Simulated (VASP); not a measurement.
MgO2, 6 atoms in the cell. It takes space group I4/mcm (No. 140, tetragonal). The conventional cell has a = 4.386 Å, b = 4.386 Å, c = 5.409 Å, α = 90.00°, β = 90.00°, γ = 90.00°. Within 2.9 Å of Mg (site symmetry 422) lie 8 O at 2.21 Å and 2 Mg at 2.70 Å. Within 2.0 Å of O (site symmetry m2m) lie 1 O at 1.48 Å.  This cell differs from its parent crystal: volume scaled by 0.97.

```yaml
Program: VASP 6.6.1
Task: relaxation of shape and atoms at fixed volume
Functional: PBE
Potentials_or_basis: VASP PAW PBE potentials, release 64 (Mg, O)
Cutoff: 600 eV
k_mesh: 8 × 8 × 8
Occupations: gaussian, width 0.02 eV
Spin: no spin polarisation
Dipole_correction: no
Further_INCAR_settings: ALGO = Normal; EDIFF = 1e-06; IBRION = 2; EDIFFG = -0.01; NSW = 50; ISIF = 4
```

Potentials or basis: VASP PAW PBE potentials, release 64 (Mg, O).

Launch:

```console
$ cat potpaw_PBE.64/Mg/POTCAR potpaw_PBE.64/O/POTCAR > POTCAR
$ mpirun -np 1 vasp_std > vasp.out
```

Hardware: 1 thread of Intel(R) Xeon(R) Platinum 8259CL CPU @ 2.50GHz (Skylake/Cascade Lake), on a shared host.

Task: How long does it take, and how much memory?

Result: Wall time 2.4 min on 1 thread of Intel(R) Xeon(R) Platinum 8259CL CPU @ 2.50GHz (Skylake/Cascade Lake), with other jobs on the host, peak memory 0.24 GiB. Counts: scf iterations 25, k points 59, ion steps 3.
